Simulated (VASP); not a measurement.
Wanted: the native input for a VASP 6.6.1 run.

| Item | Value |
| --- | --- |
| Task | single point |
| Functional | PBE |
| Potentials or basis | VASP PAW PBE potentials, release 64 (Cs_sv, O) |
| Cutoff | 600 eV |
| k mesh | 4 × 4 × 4 |
| Occupations | gaussian, width 0.1 eV |
| Spin | no spin polarisation |
| Dipole correction | no |
| Further INCAR settings | ALGO = Normal; EDIFF = 1e-06; NBANDS = 50 |

The structure of Cs3O2 lies in POSCAR:

```
Cs3O2
1.0
    7.0307842633      0.0000000000      0.0000000000
    0.0000000000      7.0307842633      0.0000000000
    0.0000000000      0.0000000000      7.0307842633
Cs O
6 4
Direct
    0.0000000000      0.5000000000      0.5000000000
    0.0000000000      0.5000000000      0.0000000000
    0.5000000000      0.0000000000      0.5000000000
    0.0000000000      0.0000000000      0.5000000000
    0.5000000000      0.0000000000      0.0000000000
    0.5000000000      0.5000000000      0.0000000000
    0.2500000000      0.2500000000      0.2500000000
    0.2500000000      0.7500000000      0.7500000000
    0.7500000000      0.7500000000      0.2500000000
    0.7500000000      0.2500000000      0.7500000000
```

The input as run:

INCAR

```
ALGO     = Normal         # electronic algorithm
EDIFF    = 1E-6           # SCF threshold, eV
ENCUT    = 600            # plane-wave cutoff, eV
GGA      = PE             # functional
GGA_COMPAT= F            
ISIF     = 2              # what is computed and relaxed
ISMEAR   = 0              # smearing method
LASPH    = T              # aspherical terms in the spheres
LCHARG   = F              # write CHGCAR
LREAL    = F              # projectors in reciprocal space
LWAVE    = F              # write WAVECAR
NBANDS   = 50             # bands
NELM     = 120            # most SCF steps
PREC     = Accurate       # precision mode
SIGMA    = 0.1            # smearing width, eV
```

KPOINTS

```
k-points
0
Gamma
  4 4 4
```

Potentials or basis: VASP PAW PBE potentials, release 64 (Cs_sv, O).

Run with:

```bash
$ cat potpaw_PBE.64/Cs_sv/POTCAR potpaw_PBE.64/O/POTCAR > POTCAR
$ mpirun -np 1 vasp_std > vasp.out
```

Results of the run:

```yaml
Pressure: 0.7 GPa
Band_gap_on_the_k_mesh: zero (bands 39 and 40 overlap by 0.12 eV)
```

Caveat: spin-orbit coupling is left out, which moves the levels of the heavy elements.

Wall time 4.5 min on 1 thread of Intel Xeon 8259CL, on a shared host, peak memory 0.51 GiB.
